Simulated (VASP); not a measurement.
# MgS in VASP: settings compared

Aim: see how the results for MgS move with the level of theory and the settings. Levels: PBE, r2SCAN. Tasks: single point.

Program: VASP 6.6.1. These are calculated values, not measurements. Logs are shortened: lines on timing, memory, paths and dates and some standing lists are left out, and cuts for length are marked.

**1. The cell of the first run**

It takes space group I-4m2 (No. 119, tetragonal). The conventional cell has a = 4.003 Å, b = 4.003 Å, c = 5.586 Å, α = 90.00°, β = 90.00°, γ = 90.00°. Within 3.2 Å of Mg (site symmetry -4m2) lie 4 S at 2.44 Å. Within 3.2 Å of S (site symmetry -4m2) lie 4 Mg at 2.44 Å.

**2. Single point, PBE (uniaxial x strain -1.3%)**

Contents of INCAR:

```
SYSTEM = MgS
  PREC = Accurate
  ENCUT = 520
  EDIFF = 1E-6
  ISMEAR = -1
  SIGMA = 0.02
  LREAL = .FALSE.
  LASPH = .TRUE.
  NELM = 60
  ALGO = Normal
  ISIF = 2
  LWAVE = .FALSE.
  LCHARG = .TRUE.
  GGA = PE
  LELF = .TRUE.
  LVHAR = .TRUE.
  NBANDS = 11
```

Contents of KPOINTS:

```
regular mesh
0
G
  8 8 8
  0 0 0
```

Contents of POSCAR:

```
MgS
1.0
    0.0000000000      2.8308768389      2.8308768389
    2.7932261770      0.0000000000      2.8308768389
    2.7932261770      2.8308768389      0.0000000000
Mg S
1 1
Direct
    0.0000000000      0.0000000000      0.0000000000
    0.2500000000      0.2500000000      0.2500000000
```

Potentials or basis: VASP PAW PBE potentials, release 64 (Mg, S).

Launch:

```bash
> cat potpaw_PBE.64/Mg/POTCAR potpaw_PBE.64/S/POTCAR > POTCAR
> mpirun -np 1 vasp_std > vasp.out
```

OUTCAR:

```text
SYSTEM = MgS
   PREC = Accurate
   ENCUT = 520
   EDIFF = 1E-6
   ISMEAR = -1
   LREAL = .FALSE.
   LASPH = .TRUE.
   NELM = 60
   ISIF = 2
   GGA = PE

 ion  position               nearest neighbor table
   1  0.000  0.000  0.000-   2 2.44   2 2.44   2 2.44   2 2.44
   2  0.250  0.250  0.250-   1 2.44   1 2.44   1 2.44   1 2.44

  LATTYP: Found a body centered tetragonal cell.
 ALAT       =     4.0034644190
 C/A-ratio  =     1.3954045220

  Lattice vectors:

 A1 = (  -2.7932261770,   0.0000000000,  -2.8308768389)
 A2 = (  -2.7932261770,   0.0000000000,   2.8308768389)
 A3 = (   2.7932261770,   2.8308768389,   0.0000000000)

Analysis of symmetry for initial positions (statically):
=====================================================================
 Subroutine PRICEL returns:
 Original cell was already a primitive cell.

 Routine SETGRP: Setting up the symmetry group for a
 body centered tetragonal supercell.

 Subroutine GETGRP returns: Found  8 space group operations
 (whereof  8 operations were pure point group operations)
 out of a pool of 16 trial point group operations.

The static configuration has the point symmetry D_2d.

Analysis of symmetry for dynamics (positions and initial velocities):
=====================================================================
 Subroutine PRICEL returns:
 Original cell was already a primitive cell.

 Routine SETGRP: Setting up the symmetry group for a
 body centered tetragonal supercell.

 Subroutine GETGRP returns: Found  8 space group operations
 (whereof  8 operations were pure point group operations)
 out of a pool of 16 trial point group operations.

The dynamic configuration has the point symmetry D_2d.

 Subroutine INISYM returns: Found  8 space group operations
 (whereof  8 operations are pure point group operations),
 and found     1 'primitive' translations

----------------------------------------------------------------------------------------

                                     Primitive cell

  volume of cell :      44.7691

  direct lattice vectors                    reciprocal lattice vectors
     0.000000000  2.830876839  2.830876839    -0.179004480  0.176623721  0.176623721
     2.793226177  0.000000000  2.830876839     0.179004480 -0.176623721  0.176623721
     2.793226177  2.830876839  0.000000000     0.179004480  0.176623721 -0.176623721

  length of vectors
     4.003464419  3.976930494  3.976930494     0.307301938  0.307301938  0.307301938

  position of ions in fractional coordinates (direct lattice)
     0.000000000  0.000000000  0.000000000
     0.250000000  0.250000000  0.250000000

  ion indices of the primitive-cell ions
   primitive index   ion index
                 1           1
                 2           2

----------------------------------------------------------------------------------------

 KPOINTS: regular mesh

Automatic generation of k-mesh.
 Grid dimensions read from file:
 generate k-points for:    8    8    8

 Generating k-lattice:

  Cartesian coordinates                     Fractional coordinates (reciprocal lattice)
    -0.022375560  0.022077965  0.022077965     0.125000000  0.000000000  0.000000000
     0.022375560 -0.022077965  0.022077965     0.000000000  0.125000000 -0.000000000
     0.022375560  0.022077965 -0.022077965     0.000000000 -0.000000000  0.125000000

  Length of vectors
     0.038412742  0.038412742  0.038412742

  Shift w.r.t. Gamma in fractional coordinates (k-lattice)
     0.000000000  0.000000000  0.000000000

 Subroutine IBZKPT returns following result:
 ===========================================

 Found     59 irreducible k-points:

 Following reciprocal coordinates:
            Coordinates               Weight
  0.000000  0.000000  0.000000      1.000000
  0.125000 -0.000000 -0.000000      8.000000
  0.250000 -0.000000 -0.000000      8.000000
  0.375000 -0.000000 -0.000000      8.000000
  0.500000 -0.000000 -0.000000      4.000000
  0.125000  0.125000  0.000000      4.000000
[... 16 lines left out ...]
  0.250000  0.125000  0.125000      4.000000
  0.375000  0.125000  0.125000      8.000000
 [... further k-points ...]
   k-points           NKPTS =     59   k-points in BZ     NKDIM =     59   number of bands    NBANDS=     11
   number of dos      NEDOS =    301   number of ions     NIONS =      2
   total plane-waves  NPLWV =  27000
   dimension x,y,z NGX =    30 NGY =   30 NGZ =   30
   dimension x,y,z NGXF=    60 NGYF=   60 NGZF=   60
   ions per type =               1   1
   NGX,Y,Z   is equivalent  to a cutoff of  12.46, 12.54, 12.54 a.u.
   NGXF,Y,Z  is equivalent  to a cutoff of  24.92, 25.08, 25.08 a.u.
 SYSTEM =  MgS
   PREC   = accura    normal or accurate (medium, high low for compatibility)
   ISTART =      0    job   : 0-new  1-cont  2-samecut
   ICHARG =      2    charge: 1-file 2-atom 10-const
   ISPIN  =      1    spin polarized calculation?
   LNONCOLLINEAR =      F non collinear calculations
   LSORBIT =      F    spin-orbit coupling
   LASPH  =      T    aspherical Exc in radial PAW
   ENCUT  =  520.0 eV  38.22 Ry    6.18 a.u.   7.44  7.39  7.39*2*pi/ulx,y,z
   NELM   =     60;   NELMIN=  2; NELMDL= -5     # of ELM steps
   EDIFF  = 0.1E-05   stopping-criterion for ELM
   LREAL  =      F    real-space projection
   EDIFFG = 0.1E-04   stopping-criterion for IOM
   NSW    =      0    number of steps for IOM
   IBRION =     -1    ionic relax: 0-MD 1-quasi-New 2-CG
   NFREE  =      0    steps in history (QN), initial steepest desc. (CG)
   ISIF   =      2    stress and relaxation
   ISYM   =      2    0-nonsym 1-usesym 2-fastsym
   POTIM  = 0.5000    time-step for ionic-motion
   TEBEG  =    0.0;   TEEND  =   0.0 temperature during run
   PSTRESS=    0.0 pullay stress
   NELECT =       8.0000    total number of electrons
   NUPDOWN=      -1.0000    fix difference up-down
   EMIN   =  10.00;   EMAX   =-10.00  energy-range for DOS
   EFERMI =   0.00;   METHOD = LEGACY
   ISMEAR =    -1;   SIGMA  =   0.02  broadening in eV -4-tet -1-fermi 0-gaus
   EFERMI_NEDOS =   21; number of points for ismear=-14 and -15
   IALGO  =     38    algorithm
   IMIX   =      4    mixing-type and parameters
     AMIX     =   0.40;   BMIX     =  1.00
     AMIX_MAG =   1.60;   BMIX_MAG =  1.00
  volume/ion in A,a.u.               =      22.38       151.06
  Fermi-wavevector in a.u.,A,eV,Ry     =   0.922102  1.742519 11.568646  0.850271
  Thomas-Fermi vector in A             =   2.047591
   LORBIT       =      0    0 simple, 1 ext, 2 COOP (PROOUT), +10 PAW based schemes
   GGA     = PE    functional components
   LHFCALC =     F    Hartree Fock is set to
   AEXX    =    0.0000 exact exchange contribution
   IVDW    =     0    specifies the selected vdW correction
   LEPSILON=     F    determine dielectric tensor
   LRPA    =     F    only Hartree local field effects (RPA)
 non-spin polarized calculation
  energy-cutoff  :      520.00
  volume of cell :       44.77
 maximum number of plane-waves:      1243
 NGX is ok and might be reduce to    30

 number of electron       8.0000001 magnetization

 Free energy of the ion-electron system (eV)
  ---------------------------------------------------
  ext. energy  EPLUGINS =         0.00000000
  ---------------------------------------------------
  free energy    TOTEN  =        -8.46520145 eV

  energy without entropy =       -8.46520145  energy(sigma->0) =       -8.46520145

 E-fermi :   1.5468     XC(G=0):  -8.4418

 val. band max:        1.1702428148   @ k =   0.0000   0.0000   0.0000
 cond. band min:       4.6720592719   @ k =   0.0000   0.0000   0.0000
 fundamental gap:      3.5018164571
 Fermi energy:         1.5467618228

 k-point     1 :       0.0000    0.0000    0.0000
  band No.  band energies     occupation
      1     -10.1644      2.00000
      2       1.1362      2.00000
      3       1.1362      2.00000
      4       1.1702      2.00000
      5       4.6721      0.00000
      6       9.1285      0.00000
      7       9.1285      0.00000
      8       9.1412      0.00000
      9      11.8946      0.00000
     10      12.1154      0.00000
     11      14.9863      0.00000

 k-point     2 :       0.1250   -0.0000   -0.0000
  band No.  band energies     occupation
      1     -10.0747      2.00000
      2       0.4608      2.00000
      3       1.0787      2.00000
      4       1.1088      2.00000
      5       5.3344      0.00000
      6       8.9461      0.00000
      7       9.3020      0.00000
      8       9.3226      0.00000
      9      11.4603      0.00000
     10      11.6320      0.00000
     11      14.3404      0.00000

 k-point     3 :       0.2500   -0.0000   -0.0000
  band No.  band energies     occupation
      1      -9.8424      2.00000
      2      -0.7253      2.00000
      3       0.9491      2.00000
      4       0.9950      2.00000
      5       6.1834      0.00000
      6       8.9906      0.00000
      7       9.2957      0.00000
      8       9.3956      0.00000
      9      11.5887      0.00000
     10      11.6261      0.00000
     11      13.4763      0.00000

 k-point     4 :       0.3750   -0.0000   -0.0000
  band No.  band energies     occupation
      1      -9.5819      2.00000
      2      -1.6660      2.00000
      3       0.8303      2.00000
      4       0.8908      2.00000
      5       6.3447      0.00000
      6       8.9151      0.00000
      7       9.0416      0.00000
      8       9.5792      0.00000
      9      12.8864      0.00000
     10      12.9494      0.00000
     11      13.4918      0.00000

 k-point     5 :       0.5000   -0.0000   -0.0000
  band No.  band energies     occupation
      1      -9.4636      2.00000
      2      -2.0237      2.00000
      3       0.7840      2.00000
      4       0.8501      2.00000
      5       6.3090      0.00000
      6       8.7408      0.00000
      7       8.8733      0.00000
      8       9.8193      0.00000
      9      14.1333      0.00000
     10      14.3081      0.00000
     11      14.4346      0.00000
[... 211 lines left out ...]
 k-point    21 :       0.5000    0.5000    0.0000
  band No.  band energies     occupation
      1      -9.2444      2.00000
      2      -1.7205      2.00000
      3       0.1195      2.00000
      4       0.1262      2.00000
      5       5.0319      0.00000
      6       6.8475      0.00000
      7      12.3818      0.00000
      8      13.4400      0.00000
      9      13.7049      0.00000
     10      14.9811      0.00000
     11      15.1750      0.00000

 k-point    22 :       0.0000    0.1250    0.1250
  band No.  band energies     occupation
      1     -10.0429      2.00000
      2       0.4810      2.00000
      3       0.9471      2.00000
      4       0.9471      2.00000
      5       5.5697      0.00000
      6       8.5782      0.00000
      7       9.5551      0.00000
      8       9.5551      0.00000
      9      10.7157      0.00000
     10      12.1656      0.00000
     11      15.5244      0.00000

 k-point    23 :       0.2500    0.1250    0.1250
  band No.  band energies     occupation
      1      -9.9389      2.00000
      2      -0.1560      2.00000
      3       0.7689      2.00000
      4       1.0758      2.00000
      5       6.0931      0.00000
      6       8.7061      0.00000
      7       9.3996      0.00000
      8       9.5150      0.00000
      9      10.5819      0.00000
     10      12.0233      0.00000
     11      14.9882      0.00000

 k-point    24 :       0.3750    0.1250    0.1250
  band No.  band energies     occupation
      1      -9.6944      2.00000
      2      -1.0600      2.00000
      3       0.4735      2.00000
      4       0.9434      2.00000
      5       6.8344      0.00000
      6       8.5800      0.00000
      7       9.1759      0.00000
      8       9.4100      0.00000
      9      10.9943      0.00000
     10      13.2582      0.00000
     11      14.5007      0.00000

 [... further k-points ...]

------------------------ aborting loop because EDIFF is reached ----------------------------------------

  FORCE on cell =-STRESS in cart. coord.  units (eV):
  Direction    XX          YY          ZZ          XY          YZ          ZX
  --------------------------------------------------------------------------------------
  -------------------------------------------------------------------------------------
  Total        0.5347465      0.4645951      0.4645951      0.0000000      0.0000000      0.0000000
  in kB       19.1372914     16.6267430     16.6267430      0.0000000      0.0000000      0.0000000
  external PRESSURE =      17.4635924 kB  Pullay stress =       0.0000000 kB

 VOLUME and BASIS-vectors are now :
 -----------------------------------------------------------------------------
  energy-cutoff  :      520.00
  volume of cell :       44.77
      direct lattice vectors                 reciprocal lattice vectors
     0.000000000  2.830876839  2.830876839    -0.179004480  0.176623721  0.176623721
     2.793226177  0.000000000  2.830876839     0.179004480 -0.176623721  0.176623721
     2.793226177  2.830876839  0.000000000     0.179004480  0.176623721 -0.176623721

 POSITION                                       TOTAL-FORCE (eV/Angst)
 -----------------------------------------------------------------------------------
      0.00000      0.00000      0.00000        -0.000000      0.000000      0.000000
      1.39661      1.41544      1.41544         0.000000     -0.000000     -0.000000
 -----------------------------------------------------------------------------------
    total drift:                               -0.000000      0.000000      0.000000

  FREE ENERGIE OF THE ION-ELECTRON SYSTEM (eV)
  ---------------------------------------------------
  free  energy   TOTEN  =        -8.4652014517 eV

  energy  without entropy=       -8.4652014517  energy(sigma->0) =       -8.46520145
```

It took 40 s on 1 thread of Intel Xeon 8259CL, shared host; peak memory 0.18 GiB.

Results:

* Free energy: -8.4652 eV
* Pressure: 1.7 GPa
* Band gap on the k mesh: 3.50 eV

Stress tensor (GPa, compression positive):
```
1.91 0.00 0.00
0.00 1.66 0.00
0.00 0.00 1.66
```

Levels at points of the mesh, in eV from the valence-band top:
| k point | band 2 | band 3 | band 4 | band 5 | band 6 | band 7 |
| --- | --- | --- | --- | --- | --- | --- |
| (0.00, 0.00, 0.00) | -0.03 | -0.03 | 0.00 | 3.50 | 7.96 | 7.96 |
| (0.50, 0.00, 0.00) | -3.19 | -0.39 | -0.32 | 5.14 | 7.57 | 7.70 |
| (0.50, 0.50, 0.00) | -2.89 | -1.05 | -1.04 | 3.86 | 5.68 | 11.21 |
| (0.00, 0.50, 0.50) | -2.83 | -1.11 | -1.11 | 3.83 | 5.58 | 11.37 |

Caveat: the cell differs from its parent crystal (uniaxial x strain -1.3%); the structure was generated, so it needn't be the stable form of MgS. A k mesh can miss the band edges.

[end of part 1 of 2]
